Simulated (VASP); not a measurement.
# BiB (rocksalt type) (Fm-3m) in VASP: single point with r2SCAN

Aim: the single point of BiB (rocksalt type) with r2SCAN.

Program: VASP 6.6.1. These are calculated values, not measurements. Logs are shortened: lines on timing, memory, paths and dates and some standing lists are left out, and cuts for length are marked.

## 1. The cell of the first run

It takes space group Fm-3m (No. 225, cubic). Conventional cell: a = 5.276 Å, b = 5.276 Å, c = 5.276 Å, α = 90.00°, β = 90.00°, γ = 90.00°. Within 3.5 Å of B (site symmetry m-3m) lie 6 Bi at 2.64 Å. Within 3.5 Å of Bi (site symmetry m-3m) lie 6 B at 2.64 Å.

## 2. Single point, r2SCAN

Contents of POSCAR:

```
BiB
1.0
    0.0000000000      2.6380753196      2.6380753196
    2.6380753196      0.0000000000      2.6380753196
    2.6380753196      2.6380753196      0.0000000000
B Bi
1 1
Direct
    0.0000000000      0.0000000000      0.0000000000
    0.5000000000      0.5000000000      0.5000000000
```

Contents of INCAR.step1:

```
  PREC = Accurate
  ENCUT = 550
  ISMEAR = -1
  SIGMA = 0.05
  LREAL = F
  LASPH = T
  NELM = 120
  NBANDS = 16
  GGA = PE
  ALGO = Normal
  EDIFF = 1E-5
  LWAVE = T
  LCHARG = F
  GGA_COMPAT = F
```

Contents of INCAR.step2:

```
  PREC = Accurate
  ENCUT = 550
  EDIFF = 1E-6
  ISMEAR = -1
  SIGMA = 0.05
  LREAL = F
  LASPH = T
  NELM = 120
  ALGO = Normal
  ISIF = 2
  LWAVE = F
  LCHARG = F
  METAGGA = R2SCAN
  LMIXTAU = T
  NBANDS = 16
  ISTART = 1
  GGA_COMPAT = F
```

Contents of KPOINTS:

```
regular mesh
0
Gamma
  12 12 12
```

Potentials or basis: VASP PAW PBE potentials, release 64 (B, Bi_d).

The run is started by

```
cat potpaw_PBE.64/B/POTCAR potpaw_PBE.64/Bi_d/POTCAR > POTCAR
cp INCAR.step1 INCAR
mpirun -np 1 vasp_std > vasp.out
cp INCAR.step2 INCAR
mpirun -np 1 vasp_std > vasp.out
```

OUTCAR:

```text
PREC = Accurate
   ENCUT = 550
   EDIFF = 1E-6
   ISMEAR = -1
   LREAL = F
   LASPH = T
   NELM = 120
   ISIF = 2
   METAGGA = R2SCAN
   ISTART = 1

 ion  position               nearest neighbor table
   1  0.000  0.000  0.000-   2 2.64   2 2.64   2 2.64   2 2.64   2 2.64   2 2.64
   2  0.500  0.500  0.500-   1 2.64   1 2.64   1 2.64   1 2.64   1 2.64   1 2.64

  LATTYP: Found a face centered cubic cell.
 ALAT       =     5.2761506392

  Lattice vectors:

 A1 = (   0.0000000000,   2.6380753196,   2.6380753196)
 A2 = (   2.6380753196,   0.0000000000,   2.6380753196)
 A3 = (   2.6380753196,   2.6380753196,   0.0000000000)

Analysis of symmetry for initial positions (statically):
=====================================================================
 Subroutine PRICEL returns:
 Original cell was already a primitive cell.

 Routine SETGRP: Setting up the symmetry group for a
 face centered cubic supercell.

 Subroutine GETGRP returns: Found 48 space group operations
 (whereof 48 operations were pure point group operations)
 out of a pool of 48 trial point group operations.

The static configuration has the point symmetry O_h .

Analysis of symmetry for dynamics (positions and initial velocities):
=====================================================================
 Subroutine PRICEL returns:
 Original cell was already a primitive cell.

 Routine SETGRP: Setting up the symmetry group for a
 face centered cubic supercell.

 Subroutine GETGRP returns: Found 48 space group operations
 (whereof 48 operations were pure point group operations)
 out of a pool of 48 trial point group operations.

The dynamic configuration has the point symmetry O_h .

 Subroutine INISYM returns: Found 48 space group operations
 (whereof 48 operations are pure point group operations),
 and found     1 'primitive' translations

----------------------------------------------------------------------------------------

                                     Primitive cell

  volume of cell :      36.7191

  direct lattice vectors                    reciprocal lattice vectors
     0.000000000  2.638075320  2.638075320    -0.189532117  0.189532117  0.189532117
     2.638075320  0.000000000  2.638075320     0.189532117 -0.189532117  0.189532117
     2.638075320  2.638075320  0.000000000     0.189532117  0.189532117 -0.189532117

  length of vectors
     3.730801896  3.730801896  3.730801896     0.328279256  0.328279256  0.328279256

  position of ions in fractional coordinates (direct lattice)
     0.000000000  0.000000000  0.000000000
     0.500000000  0.500000000  0.500000000

  ion indices of the primitive-cell ions
   primitive index   ion index
                 1           1
                 2           2

----------------------------------------------------------------------------------------

 KPOINTS: regular mesh

Automatic generation of k-mesh.
 Grid dimensions read from file:
 generate k-points for:   12   12   12

 Generating k-lattice:

  Cartesian coordinates                     Fractional coordinates (reciprocal lattice)
    -0.015794343  0.015794343  0.015794343     0.083333333  0.000000000  0.000000000
     0.015794343 -0.015794343  0.015794343     0.000000000  0.083333333  0.000000000
     0.015794343  0.015794343 -0.015794343     0.000000000  0.000000000  0.083333333

  Length of vectors
     0.027356605  0.027356605  0.027356605

  Shift w.r.t. Gamma in fractional coordinates (k-lattice)
     0.000000000  0.000000000  0.000000000

 Subroutine IBZKPT returns following result:
 ===========================================

 Found     72 irreducible k-points:

 Following reciprocal coordinates:
            Coordinates               Weight
  0.000000  0.000000  0.000000      1.000000
  0.083333  0.000000  0.000000      8.000000
  0.166667  0.000000  0.000000      8.000000
  0.250000  0.000000  0.000000      8.000000
  0.333333  0.000000  0.000000      8.000000
  0.416667  0.000000  0.000000      8.000000
[... 16 lines left out ...]
  0.500000  0.166667  0.000000     24.000000
 -0.416667  0.166667  0.000000     24.000000
 [... further k-points ...]
   k-points           NKPTS =     72   k-points in BZ     NKDIM =     72   number of bands    NBANDS=     16
   number of dos      NEDOS =    301   number of ions     NIONS =      2
   total plane-waves  NPLWV =  27000
   dimension x,y,z NGX =    30 NGY =   30 NGZ =   30
   dimension x,y,z NGXF=    60 NGYF=   60 NGZF=   60
   ions per type =               1   1
   NGX,Y,Z   is equivalent  to a cutoff of  13.37, 13.37, 13.37 a.u.
   NGXF,Y,Z  is equivalent  to a cutoff of  26.74, 26.74, 26.74 a.u.
 SYSTEM =  unknown system
   PREC   = accura    normal or accurate (medium, high low for compatibility)
   ISTART =      1    job   : 0-new  1-cont  2-samecut
   ICHARG =      0    charge: 1-file 2-atom 10-const
   ISPIN  =      1    spin polarized calculation?
   LNONCOLLINEAR =      F non collinear calculations
   LSORBIT =      F    spin-orbit coupling
   LASPH  =      T    aspherical Exc in radial PAW
   ENCUT  =  550.0 eV  40.42 Ry    6.36 a.u.   7.13  7.13  7.13*2*pi/ulx,y,z
   NELM   =    120;   NELMIN=  2; NELMDL=  0     # of ELM steps
   EDIFF  = 0.1E-05   stopping-criterion for ELM
   LREAL  =      F    real-space projection
   EDIFFG = 0.1E-04   stopping-criterion for IOM
   NSW    =      0    number of steps for IOM
   IBRION =     -1    ionic relax: 0-MD 1-quasi-New 2-CG
   NFREE  =      0    steps in history (QN), initial steepest desc. (CG)
   ISIF   =      2    stress and relaxation
   ISYM   =      2    0-nonsym 1-usesym 2-fastsym
   POTIM  = 0.5000    time-step for ionic-motion
   TEBEG  =    0.0;   TEEND  =   0.0 temperature during run
   PSTRESS=    0.0 pullay stress
   NELECT =      18.0000    total number of electrons
   NUPDOWN=      -1.0000    fix difference up-down
   EMIN   =  10.00;   EMAX   =-10.00  energy-range for DOS
   EFERMI =   0.00;   METHOD = LEGACY
   ISMEAR =    -1;   SIGMA  =   0.05  broadening in eV -4-tet -1-fermi 0-gaus
   EFERMI_NEDOS =   21; number of points for ismear=-14 and -15
   IALGO  =     38    algorithm
   IMIX   =      4    mixing-type and parameters
     AMIX     =   0.40;   BMIX     =  1.00
     AMIX_MAG =   1.60;   BMIX_MAG =  1.00
  volume/ion in A,a.u.               =      18.36       123.90
  Fermi-wavevector in a.u.,A,eV,Ry     =   1.290828  2.439312 22.670540  1.666238
  Thomas-Fermi vector in A             =   2.422636
   LORBIT       =      0    0 simple, 1 ext, 2 COOP (PROOUT), +10 PAW based schemes
   METAGGA = R2SCAN    functional components
   LHFCALC =     F    Hartree Fock is set to
   AEXX    =    0.0000 exact exchange contribution
   IVDW    =     0    specifies the selected vdW correction
   LEPSILON=     F    determine dielectric tensor
   LRPA    =     F    only Hartree local field effects (RPA)
 non-spin polarized calculation
  energy-cutoff  :      550.00
  volume of cell :       36.72
 maximum number of plane-waves:      1090
 NGX is ok and might be reduce to    30

 number of electron      18.0000001 magnetization

 Free energy of the ion-electron system (eV)
  ---------------------------------------------------
  ext. energy  EPLUGINS =         0.00000000
  ---------------------------------------------------
  free energy    TOTEN  =       -63.35773222 eV

  energy without entropy =      -63.34921098  energy(sigma->0) =      -63.35347160

 E-fermi :   8.0632     XC(G=0): -11.6915

 val. band max:        8.0411196883   @ k =  -0.4167   0.2500   0.0000
 cond. band min:       8.0712075710   @ k =   0.1667   0.0000   0.0000
 fundamental gap:      0.0300878827
 Fermi energy:         8.0632200081

 k-point     1 :       0.0000    0.0000    0.0000
  band No.  band energies     occupation
      1     -15.4991      2.00000
      2     -15.4991      2.00000
      3     -15.4991      2.00000
      4     -15.4727      2.00000
      5     -15.4727      2.00000
      6      -6.7017      2.00000
[... 8 lines left out ...]
     15      16.9865      0.00000
     16      16.9865      0.00000

 k-point     2 :       0.0833    0.0000    0.0000
  band No.  band energies     occupation
      1     -15.4983      2.00000
      2     -15.4959      2.00000
      3     -15.4959      2.00000
      4     -15.4734      2.00000
      5     -15.4734      2.00000
      6      -6.5889      2.00000
[... 8 lines left out ...]
     15      17.2228      0.00000
     16      17.2228      0.00000

 k-point     3 :       0.1667    0.0000    0.0000
  band No.  band energies     occupation
      1     -15.4965      2.00000
      2     -15.4940      2.00000
      3     -15.4940      2.00000
      4     -15.4684      2.00000
      5     -15.4684      2.00000
      6      -6.2528      2.00000
[... 8 lines left out ...]
     15      17.8182      0.00000
     16      17.8182      0.00000

 k-point     4 :       0.2500    0.0000    0.0000
  band No.  band energies     occupation
      1     -15.5014      2.00000
      2     -15.5014      2.00000
      3     -15.4944      2.00000
      4     -15.4516      2.00000
      5     -15.4516      2.00000
      6      -5.7028      2.00000
[... 8 lines left out ...]
     15      18.7109      0.00000
     16      18.7109      0.00000

 k-point     5 :       0.3333    0.0000    0.0000
  band No.  band energies     occupation
      1     -15.5109      2.00000
      2     -15.5109      2.00000
      3     -15.4926      2.00000
      4     -15.4325      2.00000
      5     -15.4325      2.00000
      6      -4.9694      2.00000
[... 8 lines left out ...]
     15      19.8735      0.00000
     16      19.8735      0.00000

 k-point     6 :       0.4167    0.0000    0.0000
  band No.  band energies     occupation
      1     -15.5182      2.00000
      2     -15.5182      2.00000
      3     -15.4916      2.00000
      4     -15.4181      2.00000
      5     -15.4181      2.00000
      6      -4.1599      2.00000
[... 8 lines left out ...]
     15      21.2387      0.00000
     16      21.2387      0.00000

 k-point     7 :       0.5000    0.0000    0.0000
  band No.  band energies     occupation
      1     -15.5209      2.00000
      2     -15.5209      2.00000
      3     -15.4913      2.00000
      4     -15.4128      2.00000
      5     -15.4128      2.00000
      6      -3.7034      2.00000
[... 8 lines left out ...]
     15      22.2911      0.00000
     16      22.2911      0.00000

 k-point     8 :       0.0833    0.0833    0.0000
  band No.  band energies     occupation
      1     -15.5020      2.00000
      2     -15.4921      2.00000
      3     -15.4921      2.00000
      4     -15.4790      2.00000
      5     -15.4697      2.00000
      6      -6.5513      2.00000
[... 8 lines left out ...]
     15      17.7198      0.00000
     16      17.7198      0.00000

 k-point     9 :       0.1667    0.0833    0.0000
  band No.  band energies     occupation
      1     -15.5029      2.00000
      2     -15.4901      2.00000
      3     -15.4867      2.00000
      4     -15.4790      2.00000
      5     -15.4640      2.00000
      6      -6.2893      2.00000
[... 8 lines left out ...]
     15      18.1190      0.00000
     16      18.4467      0.00000
[... 172 lines left out ...]
 k-point    19 :       0.1667    0.1667    0.0000
  band No.  band energies     occupation
      1     -15.5102      2.00000
      2     -15.4966      2.00000
      3     -15.4731      2.00000
      4     -15.4731      2.00000
      5     -15.4615      2.00000
      6      -6.1023      2.00000
[... 8 lines left out ...]
     15      19.3820      0.00000
     16      19.3820      0.00000

 k-point    20 :       0.2500    0.1667    0.0000
  band No.  band energies     occupation
      1     -15.5129      2.00000
      2     -15.5072      2.00000
      3     -15.4714      2.00000
      4     -15.4602      2.00000
      5     -15.4469      2.00000
      6      -5.6968      2.00000
[... 8 lines left out ...]
     15      19.9266      0.00000
     16      20.3021      0.00000

 k-point    21 :       0.3333    0.1667    0.0000
  band No.  band energies     occupation
      1     -15.5211      2.00000
      2     -15.5043      2.00000
      3     -15.4786      2.00000
      4     -15.4481      2.00000
      5     -15.4275      2.00000
      6      -5.0903      2.00000
[... 8 lines left out ...]
     15      20.4398      0.00000
     16      21.3131      0.00000

 k-point    22 :       0.4167    0.1667    0.0000
  band No.  band energies     occupation
      1     -15.5286      2.00000
      2     -15.4938      2.00000
      3     -15.4876      2.00000
      4     -15.4389      2.00000
      5     -15.4138      2.00000
      6      -4.3336      2.00000
[... 8 lines left out ...]
     15      21.1666      0.00000
     16      22.5228      0.00000

 k-point    23 :       0.5000    0.1667    0.0000
  band No.  band energies     occupation
      1     -15.5310      2.00000
      2     -15.4956      2.00000
      3     -15.4831      2.00000
      4     -15.4327      2.00000
      5     -15.4099      2.00000
      6      -3.6053      2.00000
[... 8 lines left out ...]
     15      21.3296      0.00000
     16      22.4337      0.00000

 k-point    24 :      -0.4167    0.1667    0.0000
  band No.  band energies     occupation
      1     -15.5276      2.00000
      2     -15.5004      2.00000
      3     -15.4776      2.00000
      4     -15.4286      2.00000
      5     -15.4169      2.00000
      6      -3.4560      2.00000
[... 8 lines left out ...]
     15      20.7002      0.00000
     16      20.9004      0.00000

 [... further k-points ...]

------------------------ aborting loop because EDIFF is reached ----------------------------------------

  FORCE on cell =-STRESS in cart. coord.  units (eV):
  Direction    XX          YY          ZZ          XY          YZ          ZX
  --------------------------------------------------------------------------------------
  -------------------------------------------------------------------------------------
  Total       -0.1983456     -0.1983456     -0.1983456     -0.0000000      0.0000000     -0.0000000
  in kB       -8.6544926     -8.6544926     -8.6544926     -0.0000000      0.0000000     -0.0000000
  external PRESSURE =      -8.6544926 kB  Pullay stress =       0.0000000 kB

 VOLUME and BASIS-vectors are now :
 -----------------------------------------------------------------------------
  energy-cutoff  :      550.00
  volume of cell :       36.72
      direct lattice vectors                 reciprocal lattice vectors
     0.000000000  2.638075320  2.638075320    -0.189532117  0.189532117  0.189532117
     2.638075320  0.000000000  2.638075320     0.189532117 -0.189532117  0.189532117
     2.638075320  2.638075320  0.000000000     0.189532117  0.189532117 -0.189532117

 POSITION                                       TOTAL-FORCE (eV/Angst)
 -----------------------------------------------------------------------------------
      0.00000      0.00000      0.00000        -0.000000     -0.000000     -0.000000
      2.63808      2.63808      2.63808         0.000000      0.000000      0.000000
 -----------------------------------------------------------------------------------
    total drift:                                0.000000     -0.000000      0.000000

  FREE ENERGIE OF THE ION-ELECTRON SYSTEM (eV)
  ---------------------------------------------------
  free  energy   TOTEN  =       -63.3577322197 eV

  energy  without entropy=      -63.3492109757  energy(sigma->0) =      -63.35347160
```

It took 6.3 min on 1 thread of Intel Xeon 8481C, shared host; peak memory 0.2 GiB.

Results:

```
Free energy            : -63.3577 eV
Pressure               : -0.9 GPa
Band gap on the k mesh : zero (bands 9 and 10 overlap by 4.26 eV)
```

Caveat: the PAW data sets were made with another functional, which shifts forces and pressure a little; spin-orbit coupling is left out, which moves the levels of the heavy elements.

The gap in the log of VASP goes by the Fermi energy; the results here count the filled bands.